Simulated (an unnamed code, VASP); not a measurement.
## Two plane-wave programs on Ta2N

Contents of INCAR:

```
SYSTEM = Ta2N
PREC = Accurate
ENCUT = 520
EDIFF = 1E-6
ISMEAR = 0
SIGMA = 0.15
LREAL = .FALSE.
LASPH = .TRUE.
NELM = 100
ALGO = Normal
ISIF = 2
LWAVE = .FALSE.
LCHARG = .FALSE.
GGA = CA
NBANDS = 50
```

File KPOINTS:

```
Automatic mesh
0
G
  9 9 8
  0 0 0
```

Contents of POSCAR:

```
Ta2N
1.0
    5.3378662704      0.0000000000      0.0000000000
   -2.6689331352      4.6227277921      0.0000000000
    0.0000000000      0.0000000000      4.6861127988
Ta N
6 3
Direct
    0.6908347477      0.6908347477      0.7526041962
    0.0000000000      0.3091652523      0.7526041962
    0.3091652523      0.0000000000      0.7526041962
    0.3091652523      0.3091652523      0.2473958038
    0.0000000000      0.6908347477      0.2473958038
    0.6908347477      0.0000000000      0.2473958038
    0.6666666667      0.3333333333      0.5000000000
    0.3333333333      0.6666666667      0.5000000000
    0.0000000000      0.0000000000      0.0000000000
```

Input for the unnamed code:

```yaml
crystal:
  lattice:
    - [5.3378662704, 0.0, 0.0]
    - [-2.6689331352, 4.6227277921, 0.0]
    - [0.0, 0.0, 4.6861127988]
  atoms:
    - { symbol: Ta, position: [0.6908347477, 0.6908347477, 0.7526041962] }
    - { symbol: Ta, position: [0.0, 0.3091652523, 0.7526041962] }
    - { symbol: Ta, position: [0.3091652523, 0.0, 0.7526041962] }
    - { symbol: Ta, position: [0.3091652523, 0.3091652523, 0.2473958038] }
    - { symbol: Ta, position: [0.0, 0.6908347477, 0.2473958038] }
    - { symbol: Ta, position: [0.6908347477, 0.0, 0.2473958038] }
    - { symbol: "N", position: [0.6666666667, 0.3333333333, 0.5] }
    - { symbol: "N", position: [0.3333333333, 0.6666666667, 0.5] }
    - { symbol: "N", position: [0.0, 0.0, 0.0] }
basis:
  ecutwfc: 520.0
kpoints:
  mp_grid: { grid: [9, 9, 8] }
hamiltonian:
  xc: lda
  pseudopotentials: { kind: paw, paw: { folder: soft_1 } }
scf:
  occupations: { method: gaussian, width: 0.15 }
output:
  forces: true
  stress: true
  eigenvalues: true
```

Alike in both runs: task single point; functional LDA; k mesh 9 × 9 × 8; occupations gaussian, width 0.15 eV; no spin polarisation.

```csv
,VASP,unnamed code
version,VASP 6.6.1,unnamed code
potentials or method,"VASP PAW LDA potentials, release 64 (Ta_pv, N), cutoff 520 eV","scalar-relativistic, plane waves, PAW"
valence electrons in the cell,81,93
```

```csv
,VASP,unnamed code,unnamed code less VASP
gap on the k mesh at the Fermi level (eV),none,none,-
pressure (GPa),8.7,7.0,-1.67
"traceless stress, the component that is largest in VASP (GPa)",10.97,10.97,0.000
rms of the force components (eV/Å),1.909,1.889,-0.0204
```

LDA's correlation is that of Perdew and Zunger in VASP and of Perdew and Wang (1992) in the unnamed code. Atom by atom the forces differ by 0.021 eV/Å (rms over components). A gap of «none» marks a metal or a gap that the smearing closes. VASP's potentials hold 81 valence electrons a cell and the unnamed code's 93, so a difference there can come from the potentials and not from the codes.

Spin-orbit coupling is off throughout.

How long it took:

- unnamed code: 8.4 s of wall time on 4 threads of an AMD EPYC 7R43 (Zen 3), started by `dft run input.yaml --threads 4 --pin off --max-ram 8192MiB --backend cpu --events-out ev --progress --plain --runs-dir out`.

Each run was timed once on a host shared with other jobs, which can slow it. A time includes anything else that the run computed. The unnamed code was a development build.
